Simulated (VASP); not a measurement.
Crystal: WC.

```
W C
1.0
     2.90650    0.00000    0.00000
    -1.45325    2.51710    0.00000
     0.00000    0.00000    2.83660
W C
1 1
Direct
  0.00000 0.00000 0.00000
  0.66667 0.33333 0.50000
```

| Quantity | Value |
| --- | --- |
| Program | VASP 6.6.1 |
| Task | relaxation of cell and atoms |
| Functional | LDA |
| Potentials or basis | VASP PAW LDA potentials, release 64 (W_sv, C) |
| Cutoff | 600 eV |
| k mesh | 11 × 11 × 10 |
| Occupations | methfessel-paxton, width 0.05 eV |
| Spin | no spin polarisation |

At the start: pressure -7.3 GPa; volume 10.38 Å³/atom.

Q: How do energy, volume and symmetry change on relaxing?

A: Over 3 steps the energy falls by 4.3 meV/atom and the volume is 10.20 Å³/atom (-1.7 %); space group P-6m2 (No. 187, to 0.1 Å) before and after.

The path:
| step | energy change (eV) | largest force (eV/Å) | pressure (GPa) | volume (Å³) |
| --- | --- | --- | --- | --- |
| 1 | 0.0000 | 0.0000 | -7.32 | 20.75 |
| 2 | 0.0678 | 0.0000 | 24.43 | 19.36 |
| 3 | -0.0086 | 0.0000 | -0.19 | 20.40 |

Final structure:
```xyz
2
Lattice="2.8911 0.0000 0.0000 -1.4456 2.5038 0.0000 0.0000 0.0000 2.8177" Properties=species:S:1:pos:R:3 pbc="T T T"
W     0.0000    0.0000    2.8177
C     1.4456    0.8346    1.4088
```

The LDA cell relaxation behind this (2 atoms in its input) took 41 s (wall time) on one MPI rank of Intel Xeon 8481C. The command was `mpirun -np 1 vasp_std > vasp.out`. The host was shared with other jobs.
